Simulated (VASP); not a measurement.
Crystal: B.

```
B
1.0
     1.13282    0.65404    5.47486
    -1.13282    0.65404    5.47486
     0.00000   -1.30807    5.47486
B
3
Direct
  0.00000 0.00000 0.00000
  0.22222 0.22222 0.22222
  0.77778 0.77778 0.77778
```

- Program: VASP 6.6.1
- Task: relaxation of cell and atoms
- Functional: PBEsol
- Potentials or basis: VASP PAW PBE potentials, release 64 (B)
- Cutoff: 640 eV
- k mesh: 9 × 9 × 9
- Occupations: gaussian, width 0.1 eV
- Spin: no spin polarisation

At the start: pressure -43.8 GPa; volume 8.11 Å³/atom.

**Question.** How do energy, volume and symmetry change on relaxing?

**Answer.** Over 45 steps the energy falls by 748.0 meV/atom and the volume is 7.29 Å³/atom (-10.2 %); space group R-3m (No. 166, to 0.1 Å) before and after.

The path:
| step | energy change (eV) | largest force (eV/Å) | pressure (GPa) | volume (Å³) |
| --- | --- | --- | --- | --- |
| 1 | 0.0000 | 0.3817 | -43.81 | 24.34 |
| 3 | -1.2161 | 0.4527 | 0.78 | 17.68 |
| 5 | -1.2340 | 0.3684 | -0.54 | 17.79 |
| 7 | -1.2674 | 0.4455 | 11.90 | 17.67 |
| 9 | -1.2849 | 0.0052 | 5.15 | 17.80 |
| 11 | -1.4398 | 0.1723 | 1.32 | 18.49 |
| 13 | -1.5640 | 0.2764 | -0.81 | 19.92 |
| 15 | -1.5704 | 0.2694 | -0.49 | 19.76 |
| 17 | -1.5971 | 0.1409 | 3.83 | 18.54 |
| 19 | -1.6074 | 0.1165 | -1.22 | 18.93 |
| 21 | -1.6174 | 0.0059 | -6.74 | 19.18 |
| 23 | -1.6607 | 0.0557 | -8.23 | 19.21 |
| 25 | -1.8480 | 0.0368 | -6.45 | 19.22 |
| 27 | -1.9266 | 0.1946 | 1.98 | 19.16 |
| 29 | -1.9899 | 0.8004 | 13.32 | 19.07 |
| 31 | -1.9978 | 1.1007 | 16.50 | 19.16 |
| 33 | -2.0110 | 1.0117 | 15.39 | 19.20 |
| 35 | -2.1048 | 0.7123 | 11.63 | 19.69 |
| 37 | -2.2345 | 0.2522 | 0.95 | 21.64 |
| 39 | -2.2360 | 0.1942 | 1.58 | 21.41 |
| 41 | -2.2395 | 0.1378 | -1.23 | 21.73 |
| 43 | -2.2437 | 0.0005 | 0.37 | 21.79 |
| 45 | -2.2441 | 0.0166 | 0.39 | 21.87 |

Final structure:
```
CELL_PARAMETERS angstrom
0.90092 0.52015 7.77744
-0.90092 0.52015 7.77744
0.00000 -1.04030 7.77744
ATOMIC_POSITIONS crystal
B 0.00000 0.00000 0.00000
B 0.20550 0.20550 0.20550
B 0.79449 0.79449 0.79449
```

Caveat: a cell axis changed by over 15 % at a fixed basis, so the end point is rough; the PAW data sets were made with another functional, which shifts forces and pressure a little; an odd number of electrons without spin polarisation forces a metal; a magnetic or distorted state may lie lower.

Timing: the PBEsol cell relaxation behind this (3 atoms in its input) took 12 min of wall time on 8 MPI ranks of Intel Xeon Platinum 8259CL (Skylake/Cascade Lake). The command was `mpirun -np 8 vasp_std > vasp.out`. The host was shared, so the time is rough.
